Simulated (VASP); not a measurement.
# Ti3CuBr (Pm-3m) in VASP: single point with PBE

Aim: the single point of Ti3CuBr with PBE.

Everything below comes from runs of VASP 6.6.1. Logs are shortened: lines on timing, memory, paths and dates and some standing lists are left out, and cuts for length are marked.

### 1 The cell of the first run

Symmetry: Pm-3m, No. 221, cubic system. The conventional cell has a = 4.632 Å, b = 4.632 Å, c = 4.632 Å, α = 90.00°, β = 90.00°, γ = 90.00°. Within 3.1 Å of Ti (site symmetry 4/mmm) lie 2 Br at 2.32 Å. Cu (site symmetry m-3m) has 12 Ti at 3.28 Å and 8 Br at 4.01 Å within 4.3 Å. Within 3.1 Å of Br (site symmetry m-3m) lie 6 Ti at 2.32 Å.

The cell was generated, and may not be a known phase.

### 2 Single point, PBE, collinear spin

File INCAR:

```
  PREC = Accurate
  ENCUT = 520
  EDIFF = 1E-7
  ISMEAR = 0
  SIGMA = 0.1
  LREAL = False
  LASPH = True
  NELM = 150
  ALGO = Normal
  ISIF = 2
  LWAVE = False
  LCHARG = True
  ISPIN = 2
  MAGMOM = 0.21 0.21 0.21 0 0
  LORBIT = 11
  LMAXMIX = 4
  GGA = PE
  LELF = True
  LVHAR = True
  NBANDS = 39
```

File KPOINTS:

```
Automatic mesh
0
Gamma
  8 8 8
```

File POSCAR:

```
Ti3CuBr
1.0
    4.6317968023      0.0000000000      0.0000000000
    0.0000000000      4.6317968023      0.0000000000
    0.0000000000      0.0000000000      4.6317968023
Ti Cu Br
3 1 1
Direct
    0.0000000000      0.5000000000      0.5000000000
    0.5000000000      0.0000000000      0.5000000000
    0.5000000000      0.5000000000      0.0000000000
    0.0000000000      0.0000000000      0.0000000000
    0.5000000000      0.5000000000      0.5000000000
```

Potentials or basis: VASP PAW PBE potentials, release 64 (Ti_sv, Cu, Br).

Run with:

```sh
$ cat potpaw_PBE.64/Ti_sv/POTCAR potpaw_PBE.64/Cu/POTCAR potpaw_PBE.64/Br/POTCAR > POTCAR
$ mpirun -np 1 vasp_std > vasp.out
```

OUTCAR:

```text
PREC = Accurate
   ENCUT = 520
   EDIFF = 1E-7
   ISMEAR = 0
   LREAL = False
   LASPH = True
   NELM = 150
   ISIF = 2
   ISPIN = 2
   LORBIT = 11
   GGA = PE

 ion  position               nearest neighbor table
   1  0.000  0.500  0.500-   5 2.32   5 2.32
   2  0.500  0.000  0.500-   5 2.32   5 2.32
   3  0.500  0.500  0.000-   5 2.32   5 2.32
   4  0.000  0.000  0.000-
   5  0.500  0.500  0.500-   1 2.32   2 2.32   3 2.32   3 2.32   2 2.32   1 2.32

  LATTYP: Found a simple cubic cell.
 ALAT       =     4.6317968023

  Lattice vectors:

 A1 = (   4.6317968023,   0.0000000000,   0.0000000000)
 A2 = (   0.0000000000,   4.6317968023,   0.0000000000)
 A3 = (   0.0000000000,   0.0000000000,   4.6317968023)

Analysis of symmetry for initial positions (statically):
=====================================================================
 Subroutine PRICEL returns:
 Original cell was already a primitive cell.

 Routine SETGRP: Setting up the symmetry group for a
 simple cubic supercell.

 Subroutine GETGRP returns: Found 48 space group operations
 (whereof 48 operations were pure point group operations)
 out of a pool of 48 trial point group operations.

The static configuration has the point symmetry O_h .

Analysis of symmetry for dynamics (positions and initial velocities):
=====================================================================
 Subroutine PRICEL returns:
 Original cell was already a primitive cell.

 Routine SETGRP: Setting up the symmetry group for a
 simple cubic supercell.

 Subroutine GETGRP returns: Found 48 space group operations
 (whereof 48 operations were pure point group operations)
 out of a pool of 48 trial point group operations.

The dynamic configuration has the point symmetry O_h .

Analysis of structural, dynamic, and magnetic symmetry:
=====================================================================
 Subroutine PRICEL returns:
 Original cell was already a primitive cell.

 Routine SETGRP: Setting up the symmetry group for a
 simple cubic supercell.

 Subroutine GETGRP returns: Found 48 space group operations
 (whereof 48 operations were pure point group operations)
 out of a pool of 48 trial point group operations.

The overall configuration has the point symmetry O_h .

 Subroutine INISYM returns: Found 48 space group operations
 (whereof 48 operations are pure point group operations),
 and found     1 'primitive' translations

----------------------------------------------------------------------------------------

                                     Primitive cell

  volume of cell :      99.3684

  direct lattice vectors                    reciprocal lattice vectors
     4.631796802  0.000000000  0.000000000     0.215898936  0.000000000  0.000000000
     0.000000000  4.631796802  0.000000000     0.000000000  0.215898936  0.000000000
     0.000000000  0.000000000  4.631796802     0.000000000  0.000000000  0.215898936

  length of vectors
     4.631796802  4.631796802  4.631796802     0.215898936  0.215898936  0.215898936

  position of ions in fractional coordinates (direct lattice)
     0.000000000  0.500000000  0.500000000
     0.500000000  0.000000000  0.500000000
     0.500000000  0.500000000  0.000000000
     0.000000000  0.000000000  0.000000000
     0.500000000  0.500000000  0.500000000

  ion indices of the primitive-cell ions
   primitive index   ion index
                 1           1
                 2           2
                 3           3
                 4           4
                 5           5

----------------------------------------------------------------------------------------

 KPOINTS: Automatic mesh

Automatic generation of k-mesh.
 Grid dimensions read from file:
 generate k-points for:    8    8    8

 Generating k-lattice:

  Cartesian coordinates                     Fractional coordinates (reciprocal lattice)
     0.026987367  0.000000000  0.000000000     0.125000000  0.000000000  0.000000000
     0.000000000  0.026987367  0.000000000     0.000000000  0.125000000  0.000000000
     0.000000000  0.000000000  0.026987367     0.000000000  0.000000000  0.125000000

  Length of vectors
     0.026987367  0.026987367  0.026987367

  Shift w.r.t. Gamma in fractional coordinates (k-lattice)
     0.000000000  0.000000000  0.000000000

 Subroutine IBZKPT returns following result:
 ===========================================

 Found     35 irreducible k-points:

 Following reciprocal coordinates:
            Coordinates               Weight
  0.000000  0.000000  0.000000      1.000000
  0.125000  0.000000  0.000000      6.000000
  0.250000  0.000000  0.000000      6.000000
  0.375000  0.000000  0.000000      6.000000
  0.500000  0.000000  0.000000      3.000000
  0.125000  0.125000  0.000000     12.000000
[... 16 lines left out ...]
  0.375000  0.375000  0.125000     24.000000
  0.500000  0.375000  0.125000     24.000000
 [... further k-points ...]
   k-points           NKPTS =     35   k-points in BZ     NKDIM =     35   number of bands    NBANDS=     39
   number of dos      NEDOS =    301   number of ions     NIONS =      5
   total plane-waves  NPLWV =  46656
   dimension x,y,z NGX =    36 NGY =   36 NGZ =   36
   dimension x,y,z NGXF=    72 NGYF=   72 NGZF=   72
   ions per type =               3   1   1
   NGX,Y,Z   is equivalent  to a cutoff of  12.92, 12.92, 12.92 a.u.
   NGXF,Y,Z  is equivalent  to a cutoff of  25.84, 25.84, 25.84 a.u.
 SYSTEM =  unknown system
   PREC   = accura    normal or accurate (medium, high low for compatibility)
   ISTART =      0    job   : 0-new  1-cont  2-samecut
   ICHARG =      2    charge: 1-file 2-atom 10-const
   ISPIN  =      2    spin polarized calculation?
   LNONCOLLINEAR =      F non collinear calculations
   LSORBIT =      F    spin-orbit coupling
   LASPH  =      T    aspherical Exc in radial PAW
   ENCUT  =  520.0 eV  38.22 Ry    6.18 a.u.   8.61  8.61  8.61*2*pi/ulx,y,z
   NELM   =    150;   NELMIN=  2; NELMDL= -5     # of ELM steps
   EDIFF  = 0.1E-06   stopping-criterion for ELM
   LREAL  =      F    real-space projection
   EDIFFG = 0.1E-05   stopping-criterion for IOM
   NSW    =      0    number of steps for IOM
   IBRION =     -1    ionic relax: 0-MD 1-quasi-New 2-CG
   NFREE  =      0    steps in history (QN), initial steepest desc. (CG)
   ISIF   =      2    stress and relaxation
   ISYM   =      2    0-nonsym 1-usesym 2-fastsym
   POTIM  = 0.5000    time-step for ionic-motion
   TEBEG  =    0.0;   TEEND  =   0.0 temperature during run
   PSTRESS=    0.0 pullay stress
   NELECT =      54.0000    total number of electrons
   NUPDOWN=      -1.0000    fix difference up-down
   EMIN   =  10.00;   EMAX   =-10.00  energy-range for DOS
   EFERMI =   0.00;   METHOD = LEGACY
   ISMEAR =     0;   SIGMA  =   0.10  broadening in eV -4-tet -1-fermi 0-gaus
   EFERMI_NEDOS =   21; number of points for ismear=-14 and -15
   IALGO  =     38    algorithm
   IMIX   =      4    mixing-type and parameters
     AMIX     =   0.40;   BMIX     =  1.00
     AMIX_MAG =   1.60;   BMIX_MAG =  1.00
  volume/ion in A,a.u.               =      19.87       134.11
  Fermi-wavevector in a.u.,A,eV,Ry     =   1.335949  2.524578 24.283135  1.784760
  Thomas-Fermi vector in A             =   2.464614
   LORBIT       =     11    0 simple, 1 ext, 2 COOP (PROOUT), +10 PAW based schemes
   GGA     = PE    functional components
   LHFCALC =     F    Hartree Fock is set to
   AEXX    =    0.0000 exact exchange contribution
   IVDW    =     0    specifies the selected vdW correction
   LEPSILON=     F    determine dielectric tensor
   LRPA    =     F    only Hartree local field effects (RPA)
 spin polarized calculation
 Gauss-broadening in eV      SIGMA  =   0.10
  energy-cutoff  :      520.00
  volume of cell :       99.37
 maximum number of plane-waves:      2721
 NGX is ok and might be reduce to    36

 number of electron      53.9999986 magnetization       0.0025129

 number of electron      53.9999986 magnetization      -0.0002322

 Free energy of the ion-electron system (eV)
  ---------------------------------------------------
  ext. energy  EPLUGINS =         0.00000000
  ---------------------------------------------------
  free energy    TOTEN  =       -25.48357826 eV

  energy without entropy =      -25.43984374  energy(sigma->0) =      -25.46171100

 E-fermi :   6.4041     XC(G=0): -10.5245

 val. band max:        6.3906490353   @ k =   0.3750   0.2500   0.2500
 cond. band min:       6.4097506634   @ k =   0.3750   0.3750   0.3750
 fundamental gap:      0.0191016282
 Fermi energy:         6.4040549181

 spin component 1

 k-point     1 :       0.0000    0.0000    0.0000
  band No.  band energies     occupation
      1     -50.9800      1.00000
      2     -50.9449      1.00000
      3     -50.9449      1.00000
      4     -27.4743      1.00000
      5     -27.4743      1.00000
      6     -27.4743      1.00000
[... 31 lines left out ...]
     38       9.4243      0.00000
     39       9.4243      0.00000

 k-point     2 :       0.1250    0.0000    0.0000
  band No.  band energies     occupation
      1     -50.9788      1.00000
      2     -50.9461      1.00000
      3     -50.9449      1.00000
      4     -27.4741      1.00000
      5     -27.4724      1.00000
      6     -27.4724      1.00000
[... 913 lines left out ...]
     38       9.6328      0.00000
     39      10.3631      0.00000

 k-point    24 :       0.5000    0.3750    0.1250
  band No.  band energies     occupation
      1     -50.9607      1.00000
      2     -50.9566      1.00000
      3     -50.9525      1.00000
      4     -27.6230      1.00000
      5     -27.4236      1.00000
      6     -27.3448      1.00000
[... 31 lines left out ...]
     38       9.3916      0.00000
     39      10.4509      0.00000

 [... further k-points ...]

 spin component 2

 k-point     1 :       0.0000    0.0000    0.0000
  band No.  band energies     occupation
      1     -50.9801      1.00000
      2     -50.9450      1.00000
      3     -50.9450      1.00000
      4     -27.4743      1.00000
      5     -27.4743      1.00000
      6     -27.4743      1.00000
[... 31 lines left out ...]
     38       9.4243      0.00000
     39       9.4243      0.00000

 k-point     2 :       0.1250    0.0000    0.0000
  band No.  band energies     occupation
      1     -50.9789      1.00000
      2     -50.9462      1.00000
      3     -50.9450      1.00000
      4     -27.4741      1.00000
      5     -27.4724      1.00000
      6     -27.4724      1.00000
[... 913 lines left out ...]
     38       9.6327      0.00000
     39      10.3630      0.00000

 k-point    24 :       0.5000    0.3750    0.1250
  band No.  band energies     occupation
      1     -50.9608      1.00000
      2     -50.9567      1.00000
      3     -50.9525      1.00000
      4     -27.6230      1.00000
      5     -27.4236      1.00000
      6     -27.3449      1.00000
[... 31 lines left out ...]
     38       9.3915      0.00000
     39      10.4508      0.00000

 [... further k-points ...]

------------------------ aborting loop because EDIFF is reached ----------------------------------------

  FORCE on cell =-STRESS in cart. coord.  units (eV):
  Direction    XX          YY          ZZ          XY          YZ          ZX
  --------------------------------------------------------------------------------------
  -------------------------------------------------------------------------------------
  Total       -0.0295641     -0.0295641     -0.0295641      0.0000000     -0.0000000      0.0000000
  in kB       -0.4766800     -0.4766800     -0.4766800      0.0000000     -0.0000000      0.0000000
  external PRESSURE =      -0.4766800 kB  Pullay stress =       0.0000000 kB

 VOLUME and BASIS-vectors are now :
 -----------------------------------------------------------------------------
  energy-cutoff  :      520.00
  volume of cell :       99.37
      direct lattice vectors                 reciprocal lattice vectors
     4.631796802  0.000000000  0.000000000     0.215898936  0.000000000  0.000000000
     0.000000000  4.631796802  0.000000000     0.000000000  0.215898936  0.000000000
     0.000000000  0.000000000  4.631796802     0.000000000  0.000000000  0.215898936

 POSITION                                       TOTAL-FORCE (eV/Angst)
 -----------------------------------------------------------------------------------
      0.00000      2.31590      2.31590         0.000000      0.000000      0.000000
      2.31590      0.00000      2.31590         0.000000      0.000000      0.000000
      2.31590      2.31590      0.00000         0.000000      0.000000      0.000000
      0.00000      0.00000      0.00000         0.000000      0.000000      0.000000
      2.31590      2.31590      2.31590         0.000000      0.000000      0.000000
 -----------------------------------------------------------------------------------
    total drift:                                0.000000      0.000000      0.000000

  FREE ENERGIE OF THE ION-ELECTRON SYSTEM (eV)
  ---------------------------------------------------
  free  energy   TOTEN  =       -25.4835782553 eV

  energy  without entropy=      -25.4398437426  energy(sigma->0) =      -25.46171100

 total charge

# of ion       s       p       d       tot
------------------------------------------
    1        2.149   6.097   1.997  10.243
    2        2.149   6.097   1.997  10.243
    3        2.149   6.097   1.997  10.243
    4        0.365   0.203   9.148   9.715
    5        1.610   3.365   0.292   5.268
--------------------------------------------------
tot          8.422  21.860  15.431  45.713

 magnetization (x)

# of ion       s       p       d       tot
------------------------------------------
    1        0.000  -0.000  -0.000  -0.000
    2        0.000  -0.000  -0.000  -0.000
    3        0.000  -0.000  -0.000  -0.000
    4        0.000   0.000  -0.000  -0.000
    5       -0.000  -0.000  -0.000  -0.000
--------------------------------------------------
tot          0.000  -0.000  -0.000  -0.000
```

It took 6.6 min on 1 thread of Intel Xeon Platinum 8488C (Sapphire Rapids), shared host; peak memory 0.38 GiB.

What came out:

| Property | Result |
| --- | --- |
| Free energy | -25.4836 eV |
| Pressure | 0.0 GPa |
| Band gap on the k mesh | zero (filled and empty bands overlap) |
| Net moment | 0.00 μB per cell |
| Valence electrons inside the program's atomic spheres | Ti 10.24; Cu 9.71; Br 5.27 |

Levels at points of the mesh, in eV from the Fermi level:
Spin up:
```csv
k point,band 23,band 24,band 25,band 26,band 27,band 28,band 29,band 30,band 31,band 32
"(0.00, 0.00, 0.00)",-1.55,-1.55,-1.55,-0.50,-0.50,0.10,0.10,1.20,1.20,1.20
"(0.50, 0.00, 0.00)",-1.91,-1.78,-1.32,-1.32,0.03,0.25,0.39,0.91,0.91,0.98
"(0.50, 0.50, 0.00)",-1.38,-1.38,-0.61,-0.61,-0.45,0.07,0.07,0.64,0.88,0.90
"(0.50, 0.50, 0.50)",-0.54,-0.54,-0.54,0.02,0.02,0.02,0.07,0.07,0.07,1.50
```
Spin down:
```
           k point  band 24  band 25  band 26  band 27  band 28  band 29  band 30  band 31
(0.00, 0.00, 0.00)    -1.55    -1.55    -0.50    -0.50     0.10     0.10     1.20     1.20
(0.50, 0.00, 0.00)    -1.78    -1.32    -1.32     0.03     0.25     0.39     0.91     0.91
(0.50, 0.50, 0.00)    -1.38    -0.61    -0.61    -0.45     0.07     0.07     0.64     0.88
(0.50, 0.50, 0.50)    -0.54    -0.54     0.02     0.02     0.02     0.07     0.07     0.07
```
